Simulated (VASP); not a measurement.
Crystal: Al2HCl.

```
Al H Cl
1.0
     2.91820    0.00000    0.00000
     0.00000    4.52321    0.00000
     0.00000    0.00000    5.05447
Al H Cl
4 2 2
Direct
  0.00000 0.75000 0.75000
  0.50000 0.75000 0.25000
  0.00000 0.25000 0.75000
  0.50000 0.25000 0.25000
  0.50000 0.50000 0.91667
  0.00000 0.00000 0.08333
  0.00000 0.50000 0.41667
  0.50000 0.00000 0.58333
```

| Property | Result |
| --- | --- |
| Program | VASP 6.6.1 |
| Task | relaxation of cell and atoms |
| Functional | PBE |
| Potentials or basis | VASP PAW PBE potentials, release 64 (Al, H_h, Cl) |
| Cutoff | 1230 eV |
| k mesh | 6 × 4 × 4 |
| Occupations | gaussian, width 0.1 eV |
| Spin | no spin polarisation |

At the start: pressure 127.3 GPa; volume 8.34 Å³/atom.

Question: Where does the relaxation end?

Answer: Over 83 steps the energy falls by 2818.1 meV/atom and the volume is 18.44 Å³/atom (+121.1 %); space group Pmmn (No. 59, to 0.1 Å) before and after.

Step by step:
| step | energy change (eV) | largest force (eV/Å) | pressure (GPa) | volume (Å³) |
| --- | --- | --- | --- | --- |
| 1 | 0.0000 | 8.9557 | 127.29 | 66.72 |
| 4 | -20.3441 | 0.3576 | -1.08 | 140.14 |
| 7 | -20.4920 | 0.1937 | 0.05 | 132.44 |
| 10 | -20.7323 | 0.5315 | -1.40 | 129.46 |
| 13 | -20.7602 | 0.6122 | -1.49 | 128.66 |
| 16 | -20.6973 | 0.6357 | 0.90 | 122.60 |
| 19 | -20.9725 | 0.6787 | 0.04 | 123.24 |
| 22 | -21.1050 | 0.7181 | 0.97 | 120.74 |
| 25 | -21.3892 | 0.7424 | -0.15 | 121.74 |
| 28 | -21.6642 | 0.2516 | -0.46 | 121.97 |
| 31 | -21.7029 | 0.1077 | 0.03 | 120.59 |
| 34 | -21.7107 | 0.1406 | -0.34 | 121.30 |
| 37 | -21.7225 | 0.2052 | 0.81 | 119.43 |
| 40 | -21.7312 | 0.1838 | 0.27 | 120.19 |
| 43 | -21.8696 | 0.3525 | 1.83 | 119.54 |
| 46 | -21.9078 | 0.5230 | 3.10 | 119.20 |
| 49 | -21.9256 | 0.6403 | 3.43 | 119.68 |
| 52 | -22.0151 | 0.7580 | 3.26 | 122.37 |
| 55 | -22.1300 | 1.0714 | 1.09 | 146.10 |
| 58 | -22.3714 | 0.2432 | -0.80 | 141.19 |
| 61 | -22.4235 | 0.2839 | 0.45 | 139.13 |
| 64 | -22.4450 | 0.1216 | 0.08 | 141.06 |
| 67 | -22.4675 | 0.2182 | -1.37 | 146.63 |
| 70 | -22.4746 | 0.2549 | -1.54 | 147.84 |
| 73 | -22.4968 | 0.2407 | -1.41 | 148.74 |
| 76 | -22.5334 | 0.2272 | 0.11 | 146.38 |
| 79 | -22.5420 | 0.0745 | 0.19 | 146.35 |
| 82 | -22.5440 | 0.0718 | -0.10 | 147.50 |
| 83 | -22.5446 | 0.0332 | -0.02 | 147.54 |

Final structure:
```yaml
crystal:
  lattice:
    - [3.44655, 0.00000, 0.00000]
    - [0.00000, 5.31782, 0.00000]
    - [0.00000, 0.00000, 8.04968]
  atoms:
    - { symbol: Al, position: [0.00000, 0.75978, 0.86573] }
    - { symbol: Al, position: [0.50000, 0.74022, 0.13427] }
    - { symbol: Al, position: [0.00000, 0.24022, 0.86573] }
    - { symbol: Al, position: [0.50000, 0.25978, 0.13427] }
    - { symbol: H, position: [0.50000, 0.50000, 0.91019] }
    - { symbol: H, position: [0.00000, 0.00000, 0.08981] }
    - { symbol: Cl, position: [0.00000, 0.50000, 0.62478] }
    - { symbol: Cl, position: [0.50000, 0.00000, 0.37522] }
```

Caveat: the volume moved by over 15 % at a fixed basis, so the end points are rough.

Cost: the PBE cell relaxation behind this (8 atoms in its input) took 70 min of wall time on one MPI rank of Intel Xeon 6975P-C (Granite Rapids). The command was `mpirun -np 1 vasp_std > vasp.out`. The host was shared with other jobs.
